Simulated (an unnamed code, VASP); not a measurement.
Two plane-wave programs on SrTiC

INCAR

```
SYSTEM = SrTiC
  PREC = Accurate
  ENCUT = 600
  EDIFF = 1E-6
  ISMEAR = 0
  SIGMA = 0.1
  LREAL = .False.
  LASPH = .True.
  NELM = 60
  ALGO = Normal
  ISIF = 3
  LWAVE = .False.
  LCHARG = .False.
  GGA = PE
  IBRION = 2
  NSW = 90
  EDIFFG = -0.04
```

Contents of KPOINTS:

```
regular mesh
0
Gamma
  4 4 4
  0 0 0
```

The input POSCAR:

```
SrTiC
1.0
    3.7709579200      0.0000000000      0.0000000000
    0.0000000000      3.7709579200      0.0000000000
    0.0000000000      0.0000000000      4.9545659500
Sr Ti C
1 1 1
Direct
    0.5000000000      0.5000000000      0.9396380600
    0.0000000000      0.0000000000      0.8879411900
    0.5000000000      0.5000000000      0.5049106300
```

Input for the unnamed code:

```yaml
crystal:
  lattice:
    - [3.77095792, 0.0, 0.0]
    - [0.0, 3.77095792, 0.0]
    - [0.0, 0.0, 4.95456595]
  atoms:
    - { symbol: Sr, position: [0.5, 0.5, 0.93963806] }
    - { symbol: Ti, position: [0.0, 0.0, 0.88794119] }
    - { symbol: C, position: [0.5, 0.5, 0.50491063] }
basis:
  ecutwfc: 420
kpoints:
  mp_grid: { grid: [4, 4, 4] }
hamiltonian:
  xc: pbe
scf:
  occupations: { method: gaussian, width: 0.1 }
  lower_state_search: "off"
output:
  forces: true
  stress: true
  eigenvalues: true
relax:
  adjacent_minimum: "off"
  f_tol: 0.04
  max_steps: 70
  cell: { stress_tol: 0.4 }
```

Alike in both runs: task relaxation of cell and atoms; functional PBE; k mesh 4 × 4 × 4; occupations gaussian, width 0.1 eV; no spin polarisation.

|  | VASP | unnamed code |
| --- | --- | --- |
| version | VASP 6.6.1 | unnamed code |
| potentials or method | VASP PAW PBE potentials, release 64 (Sr_sv, Ti_sv, C), cutoff 600 eV | scalar-relativistic, plane waves, PAW |
| valence electrons in the cell | 26 | 26 |

VASP gave:

```
gap on the k mesh at the Fermi level, each at its own relaxed structure (eV) : none
relaxed volume (Å³/atom)                                                     : 17.95
relaxed cell length with the largest relative difference (Å)                 : 3.105
```

**Question.** Estimate the unnamed code's values.

**Answer.** gap on the k mesh at the Fermi level, each at its own relaxed structure (eV): none; relaxed volume (Å³/atom): 17.84; relaxed cell length with the largest relative difference (Å): 3.098.

A gap of «none» marks a metal or a gap that the smearing closes.

The k mesh is coarse, so the values compare programs but aren't converged. Noted on VASP's run: the volume moved by over 15 %.

How long it took:

|  | unnamed code | VASP |
| --- | --- | --- |
| wall time | 23 s | not given |
| run on | 1 thread | 1 core |
| processor | Intel Xeon Platinum 8488C (Sapphire Rapids) | Intel Xeon 6975P-C (Granite Rapids) |
| launch command | `dft run input.yaml --threads 1 --pin off --max-ram 2560MiB --backend cpu --events-out ev --progress --plain --runs-dir out` | `mpirun -np 1 vasp_std > vasp.out` |

Each run was timed once on a host shared with other jobs, which can slow it. The unnamed code's time covers its whole relaxation, of 14 steps. The unnamed code was a development build. These times show the scale of the cost.
